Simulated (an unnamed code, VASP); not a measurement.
# Pb: VASP beside the unnamed code

The input INCAR:

```
SYSTEM = Pb
ALGO = Normal
EDIFF = 1E-6
EDIFFG = -0.01
ENCUT = 600
IBRION = 2
ISIF = 3
ISMEAR = -1
LASPH = .True.
LCHARG = .False.
LREAL = .False.
LWAVE = .False.
NELM = 100
NSW = 80
PREC = Accurate
SIGMA = 0.1
```

Contents of KPOINTS:

```
k-points
0
Gamma
  10 10 6
  0 0 0
```

The input POSCAR:

```
Pb
1.0
    3.5005272341      0.0000000000      0.0000000000
   -1.7502636171      3.0315455114      0.0000000000
    0.0000000000      0.0000000000      5.7163609733
Pb
2
Direct
    0.3333333333      0.6666666667      0.2500000000
    0.6666666667      0.3333333333      0.7500000000
```

Input for the unnamed code:

```yaml
crystal:
  lattice:
    - [3.5005272341, 0.0, 0.0]
    - [-1.7502636171, 3.0315455114, 0.0]
    - [0.0, 0.0, 5.7163609733]
  atoms:
    - { symbol: Pb, position: [0.3333333333, 0.6666666667, 0.25] }
    - { symbol: Pb, position: [0.6666666667, 0.3333333333, 0.75] }
hamiltonian:
  xc: lda
  pseudopotentials:
    kind: paw
    paw:
      Pb: "pseudopotentials/Pb.paw"
basis:
  ecutwfc: 420
  fft_grid_basis: typed
kpoints:
  mp_grid: { grid: [10, 10, 6], shift: [0, 0, 0] }
magnetization:
  spin_polarized: false
scf:
  occupations: { method: fermi_dirac, width: 0.1 }
relax:
  max_steps: 60
  f_tol: 0.01
  cell: {}
output:
  write_density: true
  write_potential: true
  elf: true
  volumetric_format: npy
```

Alike in both runs: task relaxation of cell and atoms; functional LDA; k mesh 10 × 10 × 6; occupations fermi-dirac, width 0.1 eV; no spin polarisation.

|  | VASP | unnamed code |
| --- | --- | --- |
| version | VASP 6.6.1 | unnamed code |
| potentials or method | VASP PAW LDA potentials, release 64 (Pb_d), cutoff 600 eV | plane waves (420 eV) with PAW, scalar-relativistic |
| valence electrons in the cell | 28 | 28 |

```tsv
	VASP	unnamed code	unnamed code less VASP
relaxed volume (Å³/atom)	28.93	28.86	-0.068
relaxed cell length with the largest relative difference (Å)	5.650	5.643	-0.0061
```

LDA's correlation is that of Perdew and Zunger in VASP and of Perdew and Wang (1992) in the unnamed code.

Spin-orbit coupling is off throughout.
